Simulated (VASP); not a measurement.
# Nb3W2 in VASP: single point with PBE

Aim: the single point of Nb3W2 with PBE.

Everything below comes from runs of VASP 6.6.1. Logs are shortened: lines on timing, memory, paths and dates and some standing lists are left out, and cuts for length are marked.

## 1. The cell of the first run

The cell holds a slab with vacuum, 5 atoms: a = 2.790 Å, b = 2.790 Å, c = 29.197 Å, α = 90.00°, β = 90.00°, γ = 109.14°.

## 2. Single point, PBE

Input file INCAR:

```
SYSTEM = Nb3W2
PREC = Accurate ; ENCUT = 400
EDIFF = 1E-6 ; ISMEAR = 0
SIGMA = 0.1 ; LREAL = .FALSE.
LASPH = .TRUE. ; NELM = 120
ALGO = Normal ; ISIF = 2
LWAVE = .FALSE. ; LCHARG = .TRUE.
LDIPOL = .TRUE. ; IDIPOL = 3
DIPOL = 0.5 0.5 0.500 ; GGA = PE
LELF = .TRUE. ; LVHAR = .TRUE.
LVACPOTAV = .TRUE. ; NBANDS = 42
GGA_COMPAT = .FALSE. ; NELMDL = -8
```

Input file KPOINTS:

```
regular mesh
0
G
  10 10 1
  0 0 0
```

Input file POSCAR:

```
Nb3W2
1.0
    2.7902430895     -0.0000000002      0.0000000000
   -0.9150821800      2.6359213005      0.0000000000
    0.0000000000      0.0000000000     29.1969893937
Nb W
3 2
Direct
    0.0000000000      0.0000000000      0.3425010663
    0.0000000000      0.0000000000      0.5001894232
    0.0000000000      0.0000000000      0.6557901026
    0.5000000000      0.5000000000      0.4212505331
    0.5000000000      0.5000000000      0.5793271528
```

Potentials or basis: VASP PAW PBE potentials, release 64 (Nb_sv, W_sv).

Command:

```
$ cat potpaw_PBE.64/Nb_sv/POTCAR potpaw_PBE.64/W_sv/POTCAR > POTCAR
$ mpirun -np 1 vasp_std > vasp.out
```

OUTCAR:

```text
SYSTEM = Nb3W2
   PREC = Accurate
   ENCUT = 400
   EDIFF = 1E-6
   ISMEAR = 0
   LREAL = .FALSE.
   LASPH = .TRUE.
   NELM = 120
   ISIF = 2
   GGA = PE
   NELMDL = -8

 ion  position               nearest neighbor table
   1  0.000  0.000  0.343-   4 2.81   4 2.81   4 3.23   4 3.23
   2  0.000  0.000  0.500-   4 2.82   4 2.82   5 2.82   5 2.82   4 3.24   4 3.24   5 3.24   5 3.24

   3  0.000  0.000  0.656-   5 2.76   5 2.76   5 3.19   5 3.19
   4  0.500  0.500  0.421-   1 2.81   1 2.81   2 2.82   2 2.82   1 3.23   1 3.23   2 3.24   2 3.24

   5  0.500  0.500  0.579-   3 2.76   3 2.76   2 2.82   2 2.82   3 3.19   3 3.19   2 3.24   2 3.24

  LATTYP: Found a base centered orthorhombic cell.
 ALAT       =     3.2348585035
 B/A-ratio  =     1.4057040584
 C/A-ratio  =     9.0257392593

  Lattice vectors:

 A1 = (   2.7902430895,  -0.0000000002,   0.0000000000)
 A2 = (  -0.9150821800,   2.6359213005,   0.0000000000)
 A3 = (   0.0000000000,   0.0000000000,  29.1969893937)

Analysis of symmetry for initial positions (statically):
=====================================================================
 Subroutine PRICEL returns:
 Original cell was already a primitive cell.

 Routine SETGRP: Setting up the symmetry group for a
 base centered orthorhombic supercell.

 Subroutine GETGRP returns: Found  4 space group operations
 (whereof  4 operations were pure point group operations)
 out of a pool of  8 trial point group operations.

The static configuration has the point symmetry C_2v.

Analysis of symmetry for dynamics (positions and initial velocities):
=====================================================================
 Subroutine PRICEL returns:
 Original cell was already a primitive cell.

 Routine SETGRP: Setting up the symmetry group for a
 base centered orthorhombic supercell.

 Subroutine GETGRP returns: Found  4 space group operations
 (whereof  4 operations were pure point group operations)
 out of a pool of  8 trial point group operations.

The dynamic configuration has the point symmetry C_2v.

 Subroutine INISYM returns: Found  4 space group operations
 (whereof  4 operations are pure point group operations),
 and found     1 'primitive' translations

----------------------------------------------------------------------------------------

                                     Primitive cell

  volume of cell :     214.7398

  direct lattice vectors                    reciprocal lattice vectors
     2.790243090 -0.000000000  0.000000000     0.358391713  0.124418688  0.000000000
    -0.915082180  2.635921301  0.000000000     0.000000000  0.379373997  0.000000000
     0.000000000  0.000000000 29.196989394     0.000000000  0.000000000  0.034250107

  length of vectors
     2.790243090  2.790243090 29.196989394     0.379373997  0.379373997  0.034250107

  position of ions in fractional coordinates (direct lattice)
     0.000000000  0.000000000  0.342501066
     0.000000000  0.000000000  0.500189423
     0.000000000  0.000000000  0.655790103
     0.500000000  0.500000000  0.421250533
     0.500000000  0.500000000  0.579327153

  ion indices of the primitive-cell ions
   primitive index   ion index
                 1           1
                 2           2
                 3           3
                 4           4
                 5           5

----------------------------------------------------------------------------------------

 KPOINTS: regular mesh

Automatic generation of k-mesh.
 Grid dimensions read from file:
 generate k-points for:   10   10    1

 Generating k-lattice:

  Cartesian coordinates                     Fractional coordinates (reciprocal lattice)
     0.035839171  0.012441869  0.000000000     0.100000000  0.000000000  0.000000000
     0.000000000  0.037937400  0.000000000    -0.000000000  0.100000000  0.000000000
     0.000000000  0.000000000  0.034250107     0.000000000  0.000000000  1.000000000

  Length of vectors
     0.037937400  0.037937400  0.034250107

  Shift w.r.t. Gamma in fractional coordinates (k-lattice)
     0.000000000  0.000000000  0.000000000

 Subroutine IBZKPT returns following result:
 ===========================================

 Found     31 irreducible k-points:

 Following reciprocal coordinates:
            Coordinates               Weight
  0.000000  0.000000  0.000000      1.000000
  0.100000  0.000000  0.000000      4.000000
  0.200000  0.000000  0.000000      4.000000
  0.300000 -0.000000  0.000000      4.000000
  0.400000 -0.000000  0.000000      4.000000
  0.500000 -0.000000  0.000000      2.000000
[... 16 lines left out ...]
  0.300000  0.300000  0.000000      2.000000
  0.400000  0.300000  0.000000      4.000000
 [... further k-points ...]
   k-points           NKPTS =     31   k-points in BZ     NKDIM =     31   number of bands    NBANDS=     42
   number of dos      NEDOS =    301   number of ions     NIONS =      5
   total plane-waves  NPLWV =  62208
   dimension x,y,z NGX =    18 NGY =   18 NGZ =  192
   dimension x,y,z NGXF=    36 NGYF=   36 NGZF=  384
   ions per type =               3   2
   NGX,Y,Z   is equivalent  to a cutoff of  10.72, 10.72, 10.93 a.u.
   NGXF,Y,Z  is equivalent  to a cutoff of  21.45, 21.45, 21.86 a.u.
 SYSTEM =  Nb3W2
   PREC   = accura    normal or accurate (medium, high low for compatibility)
   ISTART =      0    job   : 0-new  1-cont  2-samecut
   ICHARG =      2    charge: 1-file 2-atom 10-const
   ISPIN  =      1    spin polarized calculation?
   LNONCOLLINEAR =      F non collinear calculations
   LSORBIT =      F    spin-orbit coupling
   LASPH  =      T    aspherical Exc in radial PAW
   ENCUT  =  400.0 eV  29.40 Ry    5.42 a.u.   4.55  4.55 47.61*2*pi/ulx,y,z
   NELM   =    120;   NELMIN=  2; NELMDL= -8     # of ELM steps
   EDIFF  = 0.1E-05   stopping-criterion for ELM
   LREAL  =      F    real-space projection
   EDIFFG = 0.1E-04   stopping-criterion for IOM
   NSW    =      0    number of steps for IOM
   IBRION =     -1    ionic relax: 0-MD 1-quasi-New 2-CG
   NFREE  =      0    steps in history (QN), initial steepest desc. (CG)
   ISIF   =      2    stress and relaxation
   ISYM   =      2    0-nonsym 1-usesym 2-fastsym
   POTIM  = 0.5000    time-step for ionic-motion
   TEBEG  =    0.0;   TEEND  =   0.0 temperature during run
   PSTRESS=    0.0 pullay stress
   NELECT =      67.0000    total number of electrons
   NUPDOWN=      -1.0000    fix difference up-down
   EMIN   =  10.00;   EMAX   =-10.00  energy-range for DOS
   EFERMI =   0.00;   METHOD = LEGACY
   ISMEAR =     0;   SIGMA  =   0.10  broadening in eV -4-tet -1-fermi 0-gaus
   EFERMI_NEDOS =   21; number of points for ismear=-14 and -15
   IALGO  =     38    algorithm
   IMIX   =      4    mixing-type and parameters
     AMIX     =   0.40;   BMIX     =  1.00
     AMIX_MAG =   1.60;   BMIX_MAG =  1.00
  volume/ion in A,a.u.               =      42.95       289.83
  Fermi-wavevector in a.u.,A,eV,Ry     =   1.110356  2.098269 16.774493  1.232890
  Thomas-Fermi vector in A             =   2.246907
   LORBIT       =      0    0 simple, 1 ext, 2 COOP (PROOUT), +10 PAW based schemes
   GGA     = PE    functional components
   LHFCALC =     F    Hartree Fock is set to
   AEXX    =    0.0000 exact exchange contribution
   IVDW    =     0    specifies the selected vdW correction
   LEPSILON=     F    determine dielectric tensor
   LRPA    =     F    only Hartree local field effects (RPA)
 non-spin polarized calculation
 Gauss-broadening in eV      SIGMA  =   0.10
  energy-cutoff  :      400.00
  volume of cell :      214.74
 maximum number of plane-waves:      3969
   NGX =  9   NGY =  9   NGZ = 95

 dipolmoment           0.000000      0.000000      0.004487 electrons x Angstroem

 number of electron      67.0000002 magnetization

 dipolmoment           0.000000      0.000000     -0.001096 electrons x Angstroem

 Free energy of the ion-electron system (eV)
  ---------------------------------------------------
  ext. energy  EPLUGINS =         0.00000000
  ---------------------------------------------------
  free energy    TOTEN  =       -54.77613637 eV

  energy without entropy =      -54.75473794  energy(sigma->0) =      -54.76543715

 E-fermi :   1.8748     XC(G=0):  -5.9042

 val. band max:        1.8483775254   @ k =  -0.3000   0.2000   0.0000
 cond. band min:       1.8934106717   @ k =   0.3000  -0.0000   0.0000
 fundamental gap:      0.0450331463
 Fermi energy:         1.8748498589

 k-point     1 :       0.0000    0.0000    0.0000
  band No.  band energies     occupation
      1     -71.7447      2.00000
      2     -71.7177      2.00000
      3     -52.7569      2.00000
      4     -52.7193      2.00000
      5     -52.4241      2.00000
      6     -35.9987      2.00000
[... 34 lines left out ...]
     41       4.6622      0.00000
     42       4.7052      0.00000

 k-point     2 :       0.1000    0.0000    0.0000
  band No.  band energies     occupation
      1     -71.7397      2.00000
      2     -71.7127      2.00000
      3     -52.7418      2.00000
      4     -52.7042      2.00000
      5     -52.4089      2.00000
      6     -35.9878      2.00000
[... 34 lines left out ...]
     41       4.3941      0.00000
     42       4.4242      0.00000

 k-point     3 :       0.2000    0.0000    0.0000
  band No.  band energies     occupation
      1     -71.7265      2.00000
      2     -71.6994      2.00000
      3     -52.7021      2.00000
      4     -52.6643      2.00000
      5     -52.3686      2.00000
      6     -35.9599      2.00000
[... 34 lines left out ...]
     41       4.1737      0.00000
     42       4.4415      0.00000

 k-point     4 :       0.3000   -0.0000    0.0000
  band No.  band energies     occupation
      1     -71.7102      2.00000
      2     -71.6831      2.00000
      3     -52.6525      2.00000
      4     -52.6144      2.00000
      5     -52.3183      2.00000
      6     -36.0753      2.00000
[... 844 lines left out ...]
     41       3.1949      0.00000
     42       3.3082      0.00000

 k-point    23 :       0.3000    0.3000    0.0000
  band No.  band energies     occupation
      1     -71.6782      2.00000
      2     -71.6509      2.00000
      3     -52.5568      2.00000
      4     -52.5183      2.00000
      5     -52.2213      2.00000
      6     -36.0540      2.00000
[... 34 lines left out ...]
     41       5.0481      0.00000
     42       5.3456      0.00000

 k-point    24 :       0.4000    0.3000    0.0000
  band No.  band energies     occupation
      1     -71.6682      2.00000
      2     -71.6409      2.00000
      3     -52.5286      2.00000
      4     -52.4899      2.00000
      5     -52.1929      2.00000
      6     -36.2117      2.00000
[... 34 lines left out ...]
     41       5.1289      0.00000
     42       5.6155      0.00000

 [... further k-points ...]

------------------------ aborting loop because EDIFF is reached ----------------------------------------

  FORCE on cell =-STRESS in cart. coord.  units (eV):
  Direction    XX          YY          ZZ          XY          YZ          ZX
  --------------------------------------------------------------------------------------
  -------------------------------------------------------------------------------------
  Total       -2.7184234     -2.6026268     -1.1115971      0.1667777      0.0000000      0.0000000
  in kB      -20.2822030    -19.4182432     -8.2936447      1.2443310      0.0000000      0.0000000
  external PRESSURE =     -15.9980303 kB  Pullay stress =       0.0000000 kB

 VOLUME and BASIS-vectors are now :
 -----------------------------------------------------------------------------
  energy-cutoff  :      400.00
  volume of cell :      214.74
      direct lattice vectors                 reciprocal lattice vectors
     2.790243090 -0.000000000  0.000000000     0.358391713  0.124418688  0.000000000
    -0.915082180  2.635921301  0.000000000     0.000000000  0.379373997  0.000000000
     0.000000000  0.000000000 29.196989394     0.000000000  0.000000000  0.034250107

 POSITION                                       TOTAL-FORCE (eV/Angst)
 -----------------------------------------------------------------------------------
      0.00000      0.00000     10.00000        -0.000000      0.000000      0.391046
      0.00000      0.00000     14.60403        -0.000000      0.000000     -0.003056
      0.00000      0.00000     19.14710         0.000000      0.000000      0.021780
      0.93758      1.31796     12.29925        -0.000000      0.000000     -0.401193
      0.93758      1.31796     16.91461         0.000000      0.000000     -0.008578
 -----------------------------------------------------------------------------------
    total drift:                                0.000000      0.000000     -0.000465

  FREE ENERGIE OF THE ION-ELECTRON SYSTEM (eV)
  ---------------------------------------------------
  free  energy   TOTEN  =       -54.7761363668 eV

  energy  without entropy=      -54.7547379410  energy(sigma->0) =      -54.76543715

 vacuum level on the upper side and lower side of the slab         6.333         6.360
```

Wall time 19 min (1 thread of Intel Xeon 8259CL, shared host); peak memory 0.33 GiB.

Results:

```yaml
Free_energy: -54.7761 eV
Largest_force: 0.401 eV/Å
Band_gap_on_the_k_mesh: zero (an odd number of electrons rules out a gap without spin polarisation)
```

Forces in eV/Å, atoms in the order of the input:
```
Nb   0.000  0.000  0.391
Nb   0.000  0.000 -0.003
Nb   0.000  0.000  0.022
W    0.000  0.000 -0.401
W    0.000  0.000 -0.009
```

Caveat: spin-orbit coupling is left out, which moves the levels of the heavy elements.

The gap in the log of VASP goes by the Fermi energy; the results here count the filled bands.